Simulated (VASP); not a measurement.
A run of VASP 6.6.1 is set up as follows.

Contents of INCAR:

```
  PREC = Accurate
  ENCUT = 600
  EDIFF = 1E-6
  ISMEAR = 0
  SIGMA = 0.2
  LREAL = False
  LASPH = True
  NELM = 120
  ALGO = Normal
  ISIF = 2
  LWAVE = False
  LCHARG = True
  GGA = PE
  LELF = True
  LVHAR = True
  NBANDS = 42
  GGA_COMPAT = False
```

File KPOINTS:

```
Automatic mesh
0
Gamma
  3 4 4
```

Contents of POSCAR:

```
Ti4RuC
1.0
    4.4770113207      0.0000000000      0.0000000000
    0.0000000000      3.3744204055      2.9095400853
    0.0000000000     -3.3744204055      2.9095400853
Ti Ru C
4 1 1
Direct
    0.5000000000      0.3501683968     -0.1495338830
    0.5000000000     -0.1495338830      0.3501683968
    0.0000000000      0.6798842212      0.0195943265
    0.0000000000      0.0195943265      0.6798842212
    0.0000000000      0.3494752366      0.3494752366
    0.5000000000      0.8495818319      0.8495818319
```

Potentials or basis: VASP PAW PBE potentials, release 64 (Ti_sv, Ru_pv, C).

Launch:

```bash
$ cat potpaw_PBE.64/Ti_sv/POTCAR potpaw_PBE.64/Ru_pv/POTCAR potpaw_PBE.64/C/POTCAR > POTCAR
$ mpirun -np 1 vasp_std > vasp.out
```

Q: Predict the pressure.

A: -0.2 GPa.

Q: Estimate the largest force.

A: 0.027 eV/Å.

Q: Estimate the band gap on the k mesh.

A: Zero (bands 33 and 34 overlap by 0.76 eV).

Forces in eV/Å, atoms in the order of the input:
```
Ti   0.000 -0.009 -0.021
Ti   0.000  0.009 -0.021
Ti   0.000  0.026  0.009
Ti   0.000 -0.026  0.009
Ru   0.000  0.000  0.010
C    0.000  0.000  0.015
```

Caveat: the k points lie up to 0.47 Å⁻¹ apart, too coarse for converged energies and pressures of a metal.

Time and hardware: the PBE single point behind this (6 atoms in its input) took 64 s (wall time) on one MPI rank of Intel Xeon 8481C. The host was shared with other jobs, which can slow a run.
